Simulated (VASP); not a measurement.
Wanted: the native input for a VASP 6.6.1 run.

* Task: relaxation of volume and atoms at fixed shape
* Functional: r2SCAN
* Potentials or basis: VASP PAW PBE potentials, release 64 (Mg)
* Cutoff: 660 eV
* k mesh: 6 × 6 × 4
* Occupations: fermi-dirac, width 0.1 eV
* Spin: no spin polarisation
* Dipole correction: no
* Further INCAR settings: ALGO = Normal; EDIFF = 1e-07; IBRION = 2; EDIFFG = -0.03; NSW = 80; ISIF = 8

The system is Mg.

```
Mg
1.0
     3.20930    0.00000    0.00000
    -1.60465    2.77934    0.00000
     0.00000    0.00000    5.21030
Mg
2
Cartesian
  0.0000 1.8529 1.3026
  1.6047 0.9264 3.9077
```

One way to write it, as run:

POSCAR

```
Mg
1.0
    3.2093000000      0.0000000000      0.0000000000
   -1.6046500000      2.7793400000      0.0000000000
    0.0000000000      0.0000000000      5.2103000000
Mg
2
Direct
    0.3333333333      0.6666666667      0.2500000000
    0.6666666667      0.3333333333      0.7500000000
```

INCAR.step1

```
PREC     = Accurate       # precision mode
ENCUT    = 660            # plane-wave cutoff, eV
ISMEAR   = -1             # smearing method
SIGMA    = 0.1            # smearing width, eV
LREAL    = F              # projectors in reciprocal space
LASPH    = T              # aspherical terms in the spheres
NELM     = 120            # most SCF steps
GGA      = PE             # functional
ALGO     = Normal         # electronic algorithm
EDIFF    = 1E-5           # SCF threshold, eV
LWAVE    = T              # write WAVECAR
LCHARG   = F              # write CHGCAR
GGA_COMPAT= F            
IBRION   = 2              # ionic algorithm
ISIF     = 3              # what is computed and relaxed
EDIFFG   = -0.005         # ionic threshold
NELMIN   = 4            
NSW      = 100            # ionic steps
```

INCAR.step2

```
PREC     = Accurate       # precision mode
ENCUT    = 660            # plane-wave cutoff, eV
EDIFF    = 1E-7           # SCF threshold, eV
ISMEAR   = -1             # smearing method
SIGMA    = 0.1            # smearing width, eV
LREAL    = F              # projectors in reciprocal space
LASPH    = T              # aspherical terms in the spheres
NELM     = 120            # most SCF steps
ALGO     = Normal         # electronic algorithm
ISIF     = 8              # what is computed and relaxed
LWAVE    = F              # write WAVECAR
LCHARG   = F              # write CHGCAR
METAGGA  = R2SCAN         # meta-GGA
LMIXTAU  = T            
IBRION   = 2              # ionic algorithm
NSW      = 80             # ionic steps
EDIFFG   = -0.03          # ionic threshold
ISTART   = 1            
GGA_COMPAT= F            
NELMIN   = 4
```

KPOINTS

```
Automatic mesh
0
Gamma
  6 6 4
```

Potentials or basis: VASP PAW PBE potentials, release 64 (Mg).

The run is started by

```console
$ cat potpaw_PBE.64/Mg/POTCAR > POTCAR
$ cp INCAR.step1 INCAR
$ mpirun -np 1 vasp_std > vasp.out
$ cp INCAR.step2 INCAR
$ mpirun -np 1 vasp_std > vasp.out
```

Results of the run:

- Relaxed volume: 22.51 Å³/atom
- Relaxed cell: a = 3.175 Å, b = 3.176 Å, c = 5.155 Å, α = 90.00°, β = 90.00°, γ = 120.00°
- Space group after relaxing (to 0.1 Å): P6_3/mmc (No. 194)
- Energy gained by relaxing: 2.9 meV/atom
- Ionic steps: 3
- Pressure after relaxing: 0.0 GPa
- Band gap on the k mesh: zero (bands 2 and 3 overlap by 1.44 eV)

Caveat: the k points lie up to 0.38 Å⁻¹ apart in the final cell, too coarse for converged energies and pressures of a metal; the PAW data sets were made with another functional, which shifts forces and pressure a little.

Wall time 100 s on 1 thread of Intel Xeon 8481C (shared host), peak memory 0.2 GiB.
